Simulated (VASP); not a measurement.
# GaSb: single point with PBE

Crystal: GaSb.

```
Ga Sb
1.0
    -2.62765    2.62765    1.50210
     2.62765   -2.62765    1.50210
     2.62765    2.62765   -1.50210
Ga Sb
1 1
Direct
  0.25000 0.75000 0.50000
  0.00000 0.00000 0.00000
```

```yaml
Program: VASP 6.6.1
Task: single point
Functional: PBE
Potentials_or_basis: VASP PAW PBE potentials, release 64 (Ga_d, Sb)
Cutoff: 520 eV
k_mesh: 16 × 16 × 16
Occupations: gaussian, width 0.15 eV
Spin: no spin polarisation
Dipole_correction: no
Further_INCAR_settings: ALGO = Normal; EDIFF = 1e-07; NBANDS = 16
```

```yaml
Pressure: 11.5 GPa
Band_gap_on_the_k_mesh: zero (bands 9 and 10 overlap by 5.63 eV)
```

Stress tensor (GPa, compression positive):
```
11.87  0.00  0.00
 0.00 11.87  0.00
 0.00  0.00 10.74
```

Levels at points of the mesh, in eV from the Fermi level:
```csv
k point,band 7,band 8,band 9,band 10,band 11,band 12
"(0.00, 0.00, 0.00)",-2.58,-2.33,-2.33,3.08,6.16,7.90
"(0.50, 0.00, 0.00)",-6.40,-2.56,-1.79,-1.39,2.15,3.64
"(0.50, 0.50, 0.00)",-9.05,-0.06,1.72,2.49,2.51,5.34
"(0.50, 0.50, 0.50)",-6.43,-5.95,-5.95,4.06,5.40,11.96
```

Wall time 97 s on 1 thread of AMD EPYC 9R45 96-Core Processor (Zen 5) (shared host), peak memory 0.33 GiB.

Caveat: the cell stands under pressure; spin-orbit coupling is left out, which moves the levels of the heavy elements.
